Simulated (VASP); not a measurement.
# SbSe (Fm-3m) in VASP: single point with r2SCAN

Aim: the single point of SbSe with r2SCAN.

Program: VASP 6.6.1. These are calculated values, not measurements. Logs are shortened: lines on timing, memory, paths and dates and some standing lists are left out, and cuts for length are marked.

## 1. The cell of the first run

Symmetry: Fm-3m, No. 225, cubic system. The conventional cell has a = 6.031 Å, b = 6.031 Å, c = 6.031 Å, α = 90.00°, β = 90.00°, γ = 90.00°. Within 4.0 Å of Se (site symmetry m-3m) lie 6 Sb at 3.02 Å. Sb (site symmetry m-3m) has 6 Se at 3.02 Å within 4.0 Å.

## 2. Single point, r2SCAN

POSCAR reads:

```
SbSe
1.0
    0.0000000000      3.0155080000      3.0155080000
    3.0155080000      0.0000000000      3.0155080000
    3.0155080000      3.0155080000      0.0000000000
Se Sb
1 1
Direct
    0.0000000000      0.0000000000      0.0000000000
    0.5000000000      0.5000000000      0.5000000000
```

INCAR.step1 reads:

```
PREC = Accurate
ENCUT = 550
ISMEAR = -1
SIGMA = 0.1
LREAL = False
LASPH = True
NELM = 120
NBANDS = 12
GGA = PE
ALGO = Normal
EDIFF = 1E-5
LWAVE = True
LCHARG = False
GGA_COMPAT = False
```

INCAR.step2 reads:

```
PREC = Accurate
ENCUT = 550
EDIFF = 1E-6
ISMEAR = -1
SIGMA = 0.1
LREAL = False
LASPH = True
NELM = 120
ALGO = Normal
ISIF = 2
LWAVE = False
LCHARG = False
METAGGA = R2SCAN
LMIXTAU = True
NBANDS = 12
ISTART = 1
GGA_COMPAT = False
```

KPOINTS reads:

```
regular mesh
0
Gamma
  10 10 10
```

Potentials or basis: VASP PAW PBE potentials, release 64 (Se, Sb).

Command:

```sh
$ cat potpaw_PBE.64/Se/POTCAR potpaw_PBE.64/Sb/POTCAR > POTCAR
$ cp INCAR.step1 INCAR
$ mpirun -np 1 vasp_std > vasp.out
$ cp INCAR.step2 INCAR
$ mpirun -np 1 vasp_std > vasp.out
```

OUTCAR:

```text
PREC = Accurate
   ENCUT = 550
   EDIFF = 1E-6
   ISMEAR = -1
   LREAL = False
   LASPH = True
   NELM = 120
   ISIF = 2
   METAGGA = R2SCAN
   ISTART = 1

 ion  position               nearest neighbor table
   1  0.000  0.000  0.000-   2 3.02   2 3.02   2 3.02   2 3.02   2 3.02   2 3.02
   2  0.500  0.500  0.500-   1 3.02   1 3.02   1 3.02   1 3.02   1 3.02   1 3.02

  LATTYP: Found a face centered cubic cell.
 ALAT       =     6.0310160000

  Lattice vectors:

 A1 = (   0.0000000000,   3.0155080000,   3.0155080000)
 A2 = (   3.0155080000,   0.0000000000,   3.0155080000)
 A3 = (   3.0155080000,   3.0155080000,   0.0000000000)

Analysis of symmetry for initial positions (statically):
=====================================================================
 Subroutine PRICEL returns:
 Original cell was already a primitive cell.

 Routine SETGRP: Setting up the symmetry group for a
 face centered cubic supercell.

 Subroutine GETGRP returns: Found 48 space group operations
 (whereof 48 operations were pure point group operations)
 out of a pool of 48 trial point group operations.

The static configuration has the point symmetry O_h .

Analysis of symmetry for dynamics (positions and initial velocities):
=====================================================================
 Subroutine PRICEL returns:
 Original cell was already a primitive cell.

 Routine SETGRP: Setting up the symmetry group for a
 face centered cubic supercell.

 Subroutine GETGRP returns: Found 48 space group operations
 (whereof 48 operations were pure point group operations)
 out of a pool of 48 trial point group operations.

The dynamic configuration has the point symmetry O_h .

 Subroutine INISYM returns: Found 48 space group operations
 (whereof 48 operations are pure point group operations),
 and found     1 'primitive' translations

----------------------------------------------------------------------------------------

                                     Primitive cell

  volume of cell :      54.8418

  direct lattice vectors                    reciprocal lattice vectors
     0.000000000  3.015508000  3.015508000    -0.165809542  0.165809542  0.165809542
     3.015508000  0.000000000  3.015508000     0.165809542 -0.165809542  0.165809542
     3.015508000  3.015508000  0.000000000     0.165809542  0.165809542 -0.165809542

  length of vectors
     4.264572311  4.264572311  4.264572311     0.287190551  0.287190551  0.287190551

  position of ions in fractional coordinates (direct lattice)
[... 83 lines left out ...]
   IBRION =     -1    ionic relax: 0-MD 1-quasi-New 2-CG
   NFREE  =      0    steps in history (QN), initial steepest desc. (CG)
   ISIF   =      2    stress and relaxation
   ISYM   =      2    0-nonsym 1-usesym 2-fastsym
   POTIM  = 0.5000    time-step for ionic-motion
   TEBEG  =    0.0;   TEEND  =   0.0 temperature during run
   PSTRESS=    0.0 pullay stress
   NELECT =      11.0000    total number of electrons
   NUPDOWN=      -1.0000    fix difference up-down
   EMIN   =  10.00;   EMAX   =-10.00  energy-range for DOS
   EFERMI =   0.00;   METHOD = LEGACY
   ISMEAR =    -1;   SIGMA  =   0.10  broadening in eV -4-tet -1-fermi 0-gaus
   EFERMI_NEDOS =   21; number of points for ismear=-14 and -15
   IALGO  =     38    algorithm
   IMIX   =      4    mixing-type and parameters
     AMIX     =   0.40;   BMIX     =  1.00
     AMIX_MAG =   1.60;   BMIX_MAG =  1.00
  volume/ion in A,a.u.               =      27.42       185.05
  Fermi-wavevector in a.u.,A,eV,Ry     =   0.958301  1.810926 12.494783  0.918341
  Thomas-Fermi vector in A             =   2.087396
   LORBIT       =      0    0 simple, 1 ext, 2 COOP (PROOUT), +10 PAW based schemes
   METAGGA = R2SCAN    functional components
   LHFCALC =     F    Hartree Fock is set to
   AEXX    =    0.0000 exact exchange contribution
   IVDW    =     0    specifies the selected vdW correction
   LEPSILON=     F    determine dielectric tensor
   LRPA    =     F    only Hartree local field effects (RPA)
 non-spin polarized calculation
  energy-cutoff  :      550.00
  volume of cell :       54.84
 maximum number of plane-waves:      1639
 NGX is ok and might be reduce to    36

 number of electron      10.9999999 magnetization

 Free energy of the ion-electron system (eV)
  ---------------------------------------------------
  ext. energy  EPLUGINS =         0.00000000
  ---------------------------------------------------
  free energy    TOTEN  =       -39.97579011 eV

  energy without entropy =      -39.93443656  energy(sigma->0) =      -39.95511333

 E-fermi :   5.7991     XC(G=0): -10.0172

 val. band max:        5.7195103931   @ k =   0.2000   0.2000   0.0000
 cond. band min:       5.8320741878   @ k =   0.5000   0.1000   0.0000
 fundamental gap:      0.1125637946
 Fermi energy:         5.7990697388

 k-point     1 :       0.0000    0.0000    0.0000
  band No.  band energies     occupation
      1      -9.5270      2.00000
      2      -1.7102      2.00000
      3       2.5831      2.00000
      4       2.5831      2.00000
      5       2.5831      2.00000
      6       8.3391      0.00000
      7       8.3391      0.00000
      8       8.3391      0.00000
      9      11.2745      0.00000
     10      11.2745      0.00000
     11      11.2745      0.00000
     12      13.1908      0.00000
[... 331 lines left out ...]
 k-point    24 :       0.4000    0.3000    0.0000
  band No.  band energies     occupation
      1      -8.4458      2.00000
      2      -3.4064      2.00000
      3       0.8062      2.00000
      4       1.4010      2.00000
      5       1.5351      2.00000
      6       8.3409      0.00000
      7       8.8201      0.00000
      8       8.8321      0.00000
      9       9.3644      0.00000
     10      15.0739      0.00000
     11      15.9239      0.00000
     12      16.7107      0.00000

 [... further k-points ...]
[... 5 lines left out ...]
  --------------------------------------------------------------------------------------
  -------------------------------------------------------------------------------------
  Total       -0.6919231     -0.6919231     -0.6919231     -0.0000000      0.0000000      0.0000000
  in kB      -20.2142197    -20.2142197    -20.2142197     -0.0000000      0.0000000      0.0000000
  external PRESSURE =     -20.2142197 kB  Pullay stress =       0.0000000 kB

 VOLUME and BASIS-vectors are now :
 -----------------------------------------------------------------------------
  energy-cutoff  :      550.00
  volume of cell :       54.84
      direct lattice vectors                 reciprocal lattice vectors
     0.000000000  3.015508000  3.015508000    -0.165809542  0.165809542  0.165809542
     3.015508000  0.000000000  3.015508000     0.165809542 -0.165809542  0.165809542
     3.015508000  3.015508000  0.000000000     0.165809542  0.165809542 -0.165809542

 POSITION                                       TOTAL-FORCE (eV/Angst)
 -----------------------------------------------------------------------------------
      0.00000      0.00000      0.00000         0.000000     -0.000000      0.000000
      3.01551      3.01551      3.01551        -0.000000      0.000000     -0.000000
 -----------------------------------------------------------------------------------
    total drift:                               -0.000000      0.000000      0.000000

  FREE ENERGIE OF THE ION-ELECTRON SYSTEM (eV)
  ---------------------------------------------------
  free  energy   TOTEN  =       -39.9757901054 eV

  energy  without entropy=      -39.9344365585  energy(sigma->0) =      -39.95511333
```

OSZICAR.step1:

```text
N       E                     dE             d eps       ncg     rms          rms(c)
DAV:   1     0.352467351783E+02    0.35247E+02   -0.42157E+03  1128   0.751E+02
DAV:   2    -0.551340312775E+01   -0.40760E+02   -0.38864E+02  1592   0.118E+02
DAV:   3    -0.778256201074E+01   -0.22692E+01   -0.22549E+01  1420   0.278E+01
DAV:   4    -0.779870252495E+01   -0.16141E-01   -0.16138E-01  1336   0.292E+00
DAV:   5    -0.779884057830E+01   -0.13805E-03   -0.13805E-03  1412   0.294E-01    0.405E+00
DAV:   6    -0.772072416843E+01    0.78116E-01   -0.37277E-01  1256   0.201E+00    0.237E+00
DAV:   7    -0.772384107283E+01   -0.31169E-02   -0.27082E-02  1376   0.829E-01    0.977E-01
DAV:   8    -0.772484433168E+01   -0.10033E-02   -0.28932E-03  1280   0.279E-01    0.112E-01
DAV:   9    -0.772492681502E+01   -0.82483E-04   -0.44705E-04  1356   0.102E-01    0.502E-02
DAV:  10    -0.772494664779E+01   -0.19833E-04   -0.61598E-05  1328   0.495E-02    0.830E-03
DAV:  11    -0.772494726761E+01   -0.61981E-06   -0.16846E-06   788   0.825E-03
   1 F= -.77249473E+01 E0= -.77030582E+01  d E =-.437782E-01
```

It took 2.8 min on 1 thread of Intel Xeon (Emerald Rapids), shared host; peak memory 0.23 GiB.

What came out:

| Item | Value |
| --- | --- |
| Free energy | -39.9758 eV |
| Pressure | -2.0 GPa |
| Band gap on the k mesh | zero (an odd number of electrons rules out a gap without spin polarisation) |

Levels at points of the mesh, in eV from the Fermi level:
| k point | band 1 | band 2 | band 3 | band 4 | band 5 | band 6 | band 7 | band 8 | band 9 | band 10 |
| --- | --- | --- | --- | --- | --- | --- | --- | --- | --- | --- |
| (0.00, 0.00, 0.00) | -15.33 | -7.51 | -3.22 | -3.22 | -3.22 | 2.54 | 2.54 | 2.54 | 5.48 | 5.48 |
| (0.50, 0.00, 0.00) | -14.14 | -10.43 | -2.76 | -2.76 | -1.17 | -0.96 | -0.50 | -0.50 | 7.98 | 9.57 |
| (0.50, 0.50, 0.00) | -13.94 | -8.90 | -6.55 | -4.74 | -4.74 | 2.71 | 3.81 | 3.81 | 4.85 | 9.42 |

Caveat: the PAW data sets were made with another functional, which shifts forces and pressure a little; spin-orbit coupling is left out, which moves the levels of the heavy elements; an odd number of electrons without spin polarisation forces a metal; a magnetic or distorted state may lie lower.

The gap in the log of VASP goes by the Fermi energy; the results here count the filled bands.